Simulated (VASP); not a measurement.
# Zn27Se26S (a cell with a defect) in VASP: single point with PBE

Aim: the single point of Zn27Se26S (a cell with a defect) with PBE.

Program: VASP 6.6.1. These are calculated values, not measurements. Logs are shortened: lines on timing, memory, paths and dates and some standing lists are left out, and cuts for length are marked.

**1. The cell of the first run**

The cell holds a defect, 54 atoms: a = 12.023 Å, b = 12.023 Å, c = 12.023 Å, α = 60.00°, β = 60.00°, γ = 60.00°.

**2. Single point, PBE, collinear spin**

INCAR reads:

```
ALGO = Normal
EDIFF = 1E-6
ENCUT = 400
GGA = PE
GGA_COMPAT = False
ISIF = 2
ISMEAR = 0
ISPIN = 2
LASPH = True
LCHARG = True
LELF = True
LORBIT = 11
LREAL = Auto
LVHAR = True
LWAVE = False
MAGMOM = 0.5 0.5 0 0.5 0 0 0 0 0 0.5 0 0 0 0 0 0 0 0 0 0 0 0 0 0 0 0 0 0.5 0 0 0 0 0 0 0 0 0 0 0 0 0 0 0 0 0 0 0 0 0 0 0 0 0 0
NBANDS = 280
NELM = 200
PREC = Accurate
SIGMA = 0.05
```

KPOINTS reads:

```
k-points
0
Gamma
  1 1 1
```

POSCAR reads:

```
Zn27Se26S
1.0
    0.0000000000      8.5014000000      8.5014000000
    8.5014000000      0.0000000000      8.5014000000
    8.5014000000      8.5014000000      0.0000000000
Zn S Se
27 1 26
Direct
    0.0027565183      0.0025818750      0.0032975168
    0.0030736020      0.0025922801      0.3249621227
    0.0001377431     -0.0000710854      0.6667872831
    0.0028344993      0.3242613084      0.0030179040
    0.0003399188      0.3329998142      0.3331313700
    0.0003261384      0.3328594585      0.6668939513
    0.0001345872      0.6662892120      0.0002370664
    0.0003329506      0.6665453768      0.3332742132
    0.0001230979      0.6663005251      0.6667608114
    0.3245542669      0.0026362061      0.0030041066
    0.3332110361      0.0001716815      0.3331493099
    0.3330483118      0.0001441845      0.6669359709
    0.3330633266      0.3328663148      0.0004758069
    0.3333491001      0.3331213975      0.3334685707
    0.3331289421      0.3328992543      0.6669332395
    0.3331533554      0.6665363036      0.0004574106
    0.3331696989      0.6665193269      0.3332601330
    0.3336040339      0.6663911165      0.6667052162
    0.6665437137     -0.0000830290      0.0002356341
    0.6667913074      0.0001432799      0.3333367461
    0.6665779326     -0.0000815895      0.6667075108
    0.6667167674      0.3329647513      0.0004494453
    0.6668180640      0.3328445120      0.3333077959
    0.6665774444      0.3334082491      0.6667137974
    0.6666176580      0.6663615710      0.0002193934
    0.6665574322      0.6663970480      0.3337274279
    0.6665839844      0.6664047528      0.6666904607
    0.0832976679      0.0829931759      0.0836174134
    0.0831276201      0.0829071199      0.4156353620
    0.0829949038      0.0828019430      0.7521401283
    0.0829992545      0.4151625729      0.0831071820
    0.0833193947      0.4164481635      0.4168065742
    0.0830616347      0.4151602752      0.7519315840
    0.0830685750      0.7514949589      0.0832219905
    0.0831061224      0.7514953519      0.4156274598
    0.0834854367      0.7497615034      0.7500818634
    0.4154132451      0.0828096921      0.0831199762
    0.4166932076      0.0830999395      0.4168414148
    0.4154426281      0.0828357876      0.7519235909
    0.4166192454      0.4164383771      0.0834490479
    0.4167159122      0.4164201688      0.4168220697
    0.4165898701      0.4164053130      0.7502030776
    0.4154696269      0.7515320257      0.0831911893
    0.4165907192      0.7499030199      0.4167056581
    0.4165964985      0.7498853198      0.7502016935
    0.7516828255      0.0828813531      0.0832645069
    0.7519305169      0.0827964533      0.4156011730
    0.7499727474      0.0832969744      0.7500865498
    0.7517493622      0.4152078327      0.0832203234
    0.7500842329      0.4164094949      0.4167170014
    0.7500677093      0.4164149006      0.7501973822
    0.7499734744      0.7497562286      0.0836092162
    0.7500848834      0.7498908121      0.4167224173
    0.7499671222      0.7497498791      0.7500855457
```

Potentials or basis: VASP PAW PBE potentials, release 64 (Zn, S, Se).

The run is started by

```bash
> cat potpaw_PBE.64/Zn/POTCAR potpaw_PBE.64/S/POTCAR potpaw_PBE.64/Se/POTCAR > POTCAR
> mpirun -np 1 vasp_gam > vasp.out
```

OUTCAR:

```text
EDIFF = 1E-6
   ENCUT = 400
   GGA = PE
   ISIF = 2
   ISMEAR = 0
   ISPIN = 2
   LASPH = True
   LORBIT = 11
   LREAL = Auto
   NELM = 200
   PREC = Accurate

 ion  position               nearest neighbor table
   1  0.003  0.003  0.003-  28 2.37  46 2.47  34 2.47  30 2.47
   2  0.003  0.003  0.325-  28 2.37  29 2.47  35 2.47  47 2.47
   3  0.000  1.000  0.667-  48 2.46  36 2.46  30 2.46  29 2.47
   4  0.003  0.324  0.003-  28 2.37  33 2.47  49 2.47  31 2.47
   5  0.000  0.333  0.333-  31 2.45  29 2.46  32 2.46  50 2.46
   6  0.000  0.333  0.667-  30 2.45  33 2.45  32 2.46  51 2.46
[... 46 lines left out ...]
  53  0.750  0.750  0.417-  27 2.45  26 2.45   8 2.46  20 2.46
  54  0.750  0.750  0.750-  27 2.46  25 2.46   9 2.46  21 2.46

  LATTYP: Found a face centered cubic cell.
 ALAT       =    17.0028000000

  Lattice vectors:

 A1 = (   0.0000000000,   8.5014000000,   8.5014000000)
 A2 = (   8.5014000000,   0.0000000000,   8.5014000000)
 A3 = (   8.5014000000,   8.5014000000,   0.0000000000)

Analysis of symmetry for initial positions (statically):
=====================================================================
 Subroutine PRICEL returns:
 Original cell was already a primitive cell.

 Routine SETGRP: Setting up the symmetry group for a
 face centered cubic supercell.

 Subroutine GETGRP returns: Found  1 space group operations
 (whereof  1 operations were pure point group operations)
 out of a pool of 48 trial point group operations.

The static configuration has the point symmetry C_1 .

Analysis of symmetry for dynamics (positions and initial velocities):
=====================================================================
 Subroutine PRICEL returns:
 Original cell was already a primitive cell.

 Routine SETGRP: Setting up the symmetry group for a
 face centered cubic supercell.

 Subroutine GETGRP returns: Found  1 space group operations
 (whereof  1 operations were pure point group operations)
 out of a pool of 48 trial point group operations.

The dynamic configuration has the point symmetry C_1 .

Analysis of structural, dynamic, and magnetic symmetry:
=====================================================================
 Subroutine PRICEL returns:
 Original cell was already a primitive cell.

 Routine SETGRP: Setting up the symmetry group for a
 face centered cubic supercell.

 Subroutine GETGRP returns: Found  1 space group operations
 (whereof  1 operations were pure point group operations)
 out of a pool of 48 trial point group operations.

The overall configuration has the point symmetry C_1 .

 Subroutine INISYM returns: Found  1 space group operations
 (whereof  1 operations are pure point group operations),
 and found     1 'primitive' translations

----------------------------------------------------------------------------------------

                                     Primitive cell

  volume of cell :    1228.8570

  direct lattice vectors                    reciprocal lattice vectors
     0.000000000  8.501400000  8.501400000    -0.058813842  0.058813842  0.058813842
     8.501400000  0.000000000  8.501400000     0.058813842 -0.058813842  0.058813842
     8.501400000  8.501400000  0.000000000     0.058813842  0.058813842 -0.058813842

  length of vectors
    12.022795179 12.022795179 12.022795179     0.101868563  0.101868563  0.101868563

  position of ions in fractional coordinates (direct lattice)
     0.002756518  0.002581875  0.003297517
     0.003073602  0.002592280  0.324962123
     0.000137743  0.999928915  0.666787283
     0.002834499  0.324261308  0.003017904
     0.000339919  0.332999814  0.333131370
     0.000326138  0.332859459  0.666893951
[... 46 lines left out ...]
     0.750084883  0.749890812  0.416722417
     0.749967122  0.749749879  0.750085546

  ion indices of the primitive-cell ions
   primitive index   ion index
                 1           1
                 2           2
                 3           3
                 4           4
                 5           5
                 6           6
[... 46 lines left out ...]
                53          53
                54          54

----------------------------------------------------------------------------------------

 KPOINTS: k-points

Automatic generation of k-mesh.
 Grid dimensions read from file:
 generate k-points for:    1    1    1

 Generating k-lattice:

  Cartesian coordinates                     Fractional coordinates (reciprocal lattice)
    -0.058813842  0.058813842  0.058813842     1.000000000  0.000000000  0.000000000
     0.058813842 -0.058813842  0.058813842     0.000000000  1.000000000  0.000000000
     0.058813842  0.058813842 -0.058813842     0.000000000  0.000000000  1.000000000

  Length of vectors
     0.101868563  0.101868563  0.101868563

  Shift w.r.t. Gamma in fractional coordinates (k-lattice)
     0.000000000  0.000000000  0.000000000

 Subroutine IBZKPT returns following result:
 ===========================================

 Found      1 irreducible k-points:

 Following reciprocal coordinates:
            Coordinates               Weight
  0.000000  0.000000  0.000000      1.000000
   k-points           NKPTS =      1   k-points in BZ     NKDIM =      1   number of bands    NBANDS=    280
   number of dos      NEDOS =    301   number of ions     NIONS =     54
   total plane-waves  NPLWV = 512000
   dimension x,y,z NGX =    80 NGY =   80 NGZ =   80
   dimension x,y,z NGXF=   160 NGYF=  160 NGZF=  160
   ions per type =              27   1  26
   NGX,Y,Z   is equivalent  to a cutoff of  11.06, 11.06, 11.06 a.u.
   NGXF,Y,Z  is equivalent  to a cutoff of  22.12, 22.12, 22.12 a.u.
 SYSTEM =  unknown system
   PREC   = accura    normal or accurate (medium, high low for compatibility)
   ISTART =      0    job   : 0-new  1-cont  2-samecut
   ICHARG =      2    charge: 1-file 2-atom 10-const
   ISPIN  =      2    spin polarized calculation?
   LNONCOLLINEAR =      F non collinear calculations
   LSORBIT =      F    spin-orbit coupling
   LASPH  =      T    aspherical Exc in radial PAW
   ENCUT  =  400.0 eV  29.40 Ry    5.42 a.u.  19.61 19.61 19.61*2*pi/ulx,y,z
   NELM   =    200;   NELMIN=  2; NELMDL= -5     # of ELM steps
   EDIFF  = 0.1E-05   stopping-criterion for ELM
   LREAL  =      T    real-space projection
   EDIFFG = 0.1E-04   stopping-criterion for IOM
   NSW    =      0    number of steps for IOM
   IBRION =     -1    ionic relax: 0-MD 1-quasi-New 2-CG
   NFREE  =      0    steps in history (QN), initial steepest desc. (CG)
   ISIF   =      2    stress and relaxation
   ISYM   =      2    0-nonsym 1-usesym 2-fastsym
   POTIM  = 0.5000    time-step for ionic-motion
   TEBEG  =    0.0;   TEEND  =   0.0 temperature during run
   PSTRESS=    0.0 pullay stress
   NELECT =     486.0000    total number of electrons
   NUPDOWN=      -1.0000    fix difference up-down
   EMIN   =  10.00;   EMAX   =-10.00  energy-range for DOS
   EFERMI =   0.00;   METHOD = LEGACY
   ISMEAR =     0;   SIGMA  =   0.05  broadening in eV -4-tet -1-fermi 0-gaus
   EFERMI_NEDOS =   21; number of points for ismear=-14 and -15
   IALGO  =     38    algorithm
   IMIX   =      4    mixing-type and parameters
     AMIX     =   0.40;   BMIX     =  1.00
     AMIX_MAG =   1.60;   BMIX_MAG =  1.00
  volume/ion in A,a.u.               =      22.76       153.57
  Fermi-wavevector in a.u.,A,eV,Ry     =   1.201673  2.270834 19.647073  1.444019
  Thomas-Fermi vector in A             =   2.337476
   LORBIT       =     11    0 simple, 1 ext, 2 COOP (PROOUT), +10 PAW based schemes
   GGA     = PE    functional components
   LHFCALC =     F    Hartree Fock is set to
   AEXX    =    0.0000 exact exchange contribution
   IVDW    =     0    specifies the selected vdW correction
   LEPSILON=     F    determine dielectric tensor
   LRPA    =     F    only Hartree local field effects (RPA)
 spin polarized calculation
 Gauss-broadening in eV      SIGMA  =   0.05
  energy-cutoff  :      400.00
  volume of cell :     1228.86
 maximum number of plane-waves:     11114
 NGX is ok and might be reduce to    80

 number of electron     486.0000024 magnetization       0.0000469

 number of electron     486.0000024 magnetization      -0.0001210

 Free energy of the ion-electron system (eV)
  ---------------------------------------------------
  ext. energy  EPLUGINS =         0.00000000
  ---------------------------------------------------
  free energy    TOTEN  =      -155.89622363 eV

  energy without entropy =     -155.89622363  energy(sigma->0) =     -155.89622363

 E-fermi :   1.9284     XC(G=0):  -9.2632

 val. band max:        1.6892567486   @ k =   0.0000   0.0000   0.0000
 cond. band min:       2.9368452210   @ k =   0.0000   0.0000   0.0000
 fundamental gap:      1.2475884724
 Fermi energy:         1.9284031983

 spin component 1

 k-point     1 :       0.0000    0.0000    0.0000
  band No.  band energies     occupation
      1     -11.5258      1.00000
      2     -10.9866      1.00000
      3     -10.9567      1.00000
      4     -10.9529      1.00000
      5     -10.9528      1.00000
      6     -10.9528      1.00000
[... 247 lines left out ...]
    254       5.0521      0.00000
    255       5.0689      0.00000
 Fermi energy:         1.9284031983

 spin component 2

 k-point     1 :       0.0000    0.0000    0.0000
  band No.  band energies     occupation
      1     -11.5258      1.00000
      2     -10.9866      1.00000
      3     -10.9567      1.00000
      4     -10.9529      1.00000
      5     -10.9528      1.00000
      6     -10.9528      1.00000
[... 247 lines left out ...]
    254       5.0521      0.00000
    255       5.0689      0.00000
 [bands above 255 left out]

------------------------ aborting loop because EDIFF is reached ----------------------------------------

  FORCE on cell =-STRESS in cart. coord.  units (eV):
  Direction    XX          YY          ZZ          XY          YZ          ZX
  --------------------------------------------------------------------------------------
  -------------------------------------------------------------------------------------
  Total       23.3156538     23.3155985     23.3052579      0.0108415      0.0191124      0.0136389
  in kB       30.3988274     30.3987555     30.3852734      0.0141351      0.0249187      0.0177823
  external PRESSURE =      30.3942854 kB  Pullay stress =       0.0000000 kB

 VOLUME and BASIS-vectors are now :
 -----------------------------------------------------------------------------
  energy-cutoff  :      400.00
  volume of cell :     1228.86
      direct lattice vectors                 reciprocal lattice vectors
     0.000000000  8.501400000  8.501400000    -0.058813842  0.058813842  0.058813842
     8.501400000  0.000000000  8.501400000     0.058813842 -0.058813842  0.058813842
     8.501400000  8.501400000  0.000000000     0.058813842  0.058813842 -0.058813842

 POSITION                                       TOTAL-FORCE (eV/Angst)
 -----------------------------------------------------------------------------------
      0.04998      0.05147      0.04538        -0.001989     -0.001661      0.002435
      2.78467      2.78876      0.04817         0.000705     -0.001468     -0.002636
     14.16942      5.66980      8.50197        -0.000595     -0.000483     -0.001342
      2.78233      0.04975      2.78077         0.004549     -0.000450      0.004296
      5.66305      2.83497      2.83385         0.002068      0.001411     -0.001085
      8.49930      5.67230      2.83254         0.000869     -0.000718     -0.000582
[... 46 lines left out ...]
      9.91785      9.91950     12.75189         0.000406      0.005863      0.002082
     12.75070     12.75255     12.74969         0.003654     -0.000388      0.006354
 -----------------------------------------------------------------------------------
    total drift:                                0.002409     -0.000955     -0.002507

  FREE ENERGIE OF THE ION-ELECTRON SYSTEM (eV)
  ---------------------------------------------------
  free  energy   TOTEN  =      -155.8962236312 eV

  energy  without entropy=     -155.8962236312  energy(sigma->0) =     -155.89622363

 total charge

# of ion       s       p       d       tot
------------------------------------------
    1        0.505   0.443   9.792  10.740
    2        0.504   0.443   9.792  10.740
    3        0.510   0.447   9.790  10.747
    4        0.504   0.443   9.792  10.740
    5        0.512   0.453   9.790  10.755
    6        0.512   0.453   9.790  10.755
[... 46 lines left out ...]
   53        1.419   2.477   0.027   3.924
   54        1.420   2.477   0.027   3.923
--------------------------------------------------
tot         51.994  78.969 265.044 396.008

 magnetization (x)

# of ion       s       p       d       tot
------------------------------------------
    1        0.000   0.000  -0.000   0.000
    2        0.000   0.000  -0.000   0.000
    3        0.000   0.000   0.000   0.000
    4        0.000   0.000  -0.000   0.000
    5        0.000   0.000  -0.000   0.000
    6       -0.000  -0.000   0.000  -0.000
[... 46 lines left out ...]
   53        0.000   0.000   0.000   0.000
   54        0.000   0.000  -0.000   0.000
--------------------------------------------------
tot          0.000   0.000   0.000   0.000
```

Wall time 46 min (1 thread of Intel Xeon 8259CL, shared host); peak memory 1.4 GiB.

Results:

```
Free energy                                           : -155.8962 eV
Pressure                                              : 3.0 GPa
Largest force                                         : 0.010 eV/Å
Band gap on the k mesh                                : 1.25 eV
Net moment                                            : 0.00 μB per cell
Valence electrons inside the program's atomic spheres : Zn 10.74, 10.75, 10.76 (each value once); S 3.75; Se 3.92
```

Forces in eV/Å, atoms in the order of the input:
```
Zn  -0.002 -0.002  0.002
Zn   0.001 -0.001 -0.003
Zn  -0.001  0.000 -0.001
Zn   0.005  0.000  0.004
Zn   0.002  0.001 -0.001
Zn   0.001 -0.001 -0.001
Zn   0.000 -0.001  0.001
Zn   0.000 -0.001 -0.001
Zn   0.001 -0.001  0.000
Zn  -0.001  0.005  0.003
Zn   0.001  0.003 -0.002
Zn  -0.001  0.001  0.000
Zn   0.000  0.000  0.002
Zn   0.000  0.000  0.000
Zn   0.000 -0.001  0.000
Zn  -0.001 -0.002 -0.001
Zn   0.000  0.000  0.000
Zn   0.000  0.000  0.001
Zn  -0.001  0.001  0.001
Zn  -0.002 -0.001 -0.001
Zn   0.000  0.002  0.000
Zn  -0.002 -0.001 -0.001
Zn  -0.001 -0.001  0.001
Zn   0.000  0.000  0.001
Zn   0.000  0.000  0.000
Zn   0.000  0.001  0.001
Zn   0.000  0.000 -0.001
S    0.000  0.000 -0.001
Se   0.000  0.001 -0.007
Se  -0.003 -0.005 -0.005
Se  -0.002 -0.003  0.000
Se   0.002 -0.002  0.002
Se   0.009 -0.002 -0.004
Se  -0.001 -0.006  0.000
Se   0.009 -0.002  0.000
Se  -0.001 -0.001 -0.002
Se  -0.006  0.000 -0.001
Se   0.001 -0.001  0.001
Se  -0.003  0.006 -0.004
Se   0.001 -0.002  0.003
Se  -0.001  0.001 -0.002
Se   0.004  0.004 -0.007
Se  -0.002 -0.001  0.008
Se   0.003 -0.002  0.004
Se   0.004  0.003  0.000
Se  -0.007 -0.003  0.001
Se  -0.004  0.003 -0.004
Se  -0.001  0.004 -0.006
Se  -0.002 -0.005  0.008
Se  -0.003  0.002  0.000
Se   0.000  0.003  0.000
Se  -0.002  0.000  0.002
Se   0.000  0.006  0.002
Se   0.004  0.000  0.006
```

Levels at points of the mesh, in eV from the valence-band top:
Spin up:
```csv
k point,band 239,band 240,band 241,band 242,band 243,band 244,band 245,band 246,band 247,band 248
"(0.00, 0.00, 0.00)",-0.65,-0.65,0.00,0.00,0.00,1.25,2.57,2.63,2.63,2.63
```
Spin down:
| k point | band 240 | band 241 | band 242 | band 243 | band 244 | band 245 | band 246 | band 247 |
| --- | --- | --- | --- | --- | --- | --- | --- | --- |
| (0.00, 0.00, 0.00) | -0.65 | 0.00 | 0.00 | 0.00 | 1.25 | 2.57 | 2.63 | 2.63 |

Caveat: the k points lie up to 0.64 Å⁻¹ apart.
